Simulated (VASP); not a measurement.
Set up this calculation in VASP 6.6.1, as the native input.

```yaml
Task: single point
Functional: PBE
Dispersion: D3(BJ)
Potentials_or_basis: VASP PAW PBE potentials, release 64 (Pt, S)
Cutoff: 400 eV
k_mesh: 12 × 12 × 1
Occupations: gaussian, width 0.1 eV
Spin: no spin polarisation
Dipole_correction: yes
Further_INCAR_settings: ALGO = Normal; EDIFF = 1e-06; NBANDS = 31; NELMDL = -8
```

The structure of PtS2 lies in POSCAR:

```
PtS2
1.0
    3.4282869062      0.0000000000      0.0000000000
   -1.7141434531      2.9689835522      0.0000000000
    0.0000000000      0.0000000000     23.1700237591
Pt S
2 4
Direct
    0.0000000000      0.0000000000      0.2553949017
    1.0000000000      1.0000000000      0.5162928594
    0.3333333333      0.6666666667      0.3165733430
    0.3333333333      0.6666666667      0.1942164603
    0.6666666667      0.3333333333      0.5774713008
    0.6666666667      0.3333333333      0.4551144181
```

This cell differs from its parent crystal: layers slid over each other.

These files were run (other wordings do the same):

INCAR

```
  PREC = Accurate
  ENCUT = 400
  EDIFF = 1E-6
  ISMEAR = 0
  SIGMA = 0.1
  LREAL = F
  LASPH = T
  NELM = 120
  ALGO = Normal
  ISIF = 2
  LWAVE = F
  LCHARG = F
  LDIPOL = T
  IDIPOL = 3
  DIPOL = 0.5 0.5 0.386
  GGA = PE
  IVDW = 12
  NBANDS = 31
  GGA_COMPAT = F
  NELMDL = -8
```

KPOINTS

```
Automatic mesh
0
Gamma
  12 12 1
```

Potentials or basis: VASP PAW PBE potentials, release 64 (Pt, S).

Launch:

```bash
$ cat potpaw_PBE.64/Pt/POTCAR potpaw_PBE.64/S/POTCAR > POTCAR
$ mpirun -np 1 vasp_std > vasp.out
```

Results of the run:

- Largest force: 0.492 eV/Å
- Band gap on the k mesh: zero (bands 22 and 23 overlap by 0.70 eV)
- Dispersion energy per atom: -0.328 eV

Caveat: the cell differs from its parent crystal (layers slid over each other); spin-orbit coupling is left out, which moves the levels of the heavy elements.

Wall time 2.1 min on 1 thread of Intel Xeon 8481C, on a shared host, peak memory 0.33 GiB.
